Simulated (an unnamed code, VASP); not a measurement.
One calculation of Al3Bi2O, two programs

```xyz
6
Lattice="4.2672 0.0000 0.0000 0.0000 4.2672 0.0000 0.0000 0.0000 8.2558" Properties=species:S:1:pos:R:3 pbc="T T T"
Al    2.1336    0.0000    2.8008
Al    0.0000    2.1336    2.8008
Al    2.1336    2.1336    4.6953
Bi    0.0000    0.0000    0.7452
Bi    2.1336    2.1336    7.3853
O     2.1336    2.1336    2.8189
```

Alike in both runs: functional PBE; k mesh 4 × 4 × 2; occupations gaussian, width 0.2 eV; no spin polarisation.

The unnamed code relaxed the structure, and its values are those at the end. VASP's run is a single point on that final structure, the one shown.

```csv
,VASP,unnamed code
version,VASP 6.6.1,unnamed code
potentials or method,"VASP PAW PBE potentials, release 64 (Al, Bi_d, O)","scalar-relativistic, plane waves, PAW"
plane-wave cutoff (eV),520,420
valence electrons in the cell,45,45
```

VASP gave:

| Quantity | Value |
| --- | --- |
| gap on the k mesh at the Fermi level (eV) | none |
| pressure (GPa) | 0.1 |
| rms of the force components (eV/Å) | 0.014 |

Problem. What did the unnamed code give for the same quantities?

Solution. gap on the k mesh at the Fermi level (eV): none; pressure (GPa): 0.2; rms of the force components (eV/Å): 0.012.

A gap of «none» marks a metal or a gap that the smearing closes.

The k mesh is coarse, so the values compare programs but aren't converged. Neither program's run includes spin-orbit coupling.

Time and hardware:

|  | unnamed code | VASP |
| --- | --- | --- |
| wall time | 69 s | not given |
| run on | 1 thread | 1 core |
| processor | Arm Neoverse V1 | Intel Xeon 6975P-C (Granite Rapids) |
| launch command | `dft run input.yaml --threads 1 --pin off --max-ram 2560MiB --backend cpu --events-out ev --progress --plain --runs-dir out` | `mpirun -np 1 vasp_std > vasp.out` |

Each time is that of a single run on a shared host, so it is rough. The unnamed code's time covers its whole relaxation, of 13 steps. The unnamed code was a development build. These times show the scale of the cost.
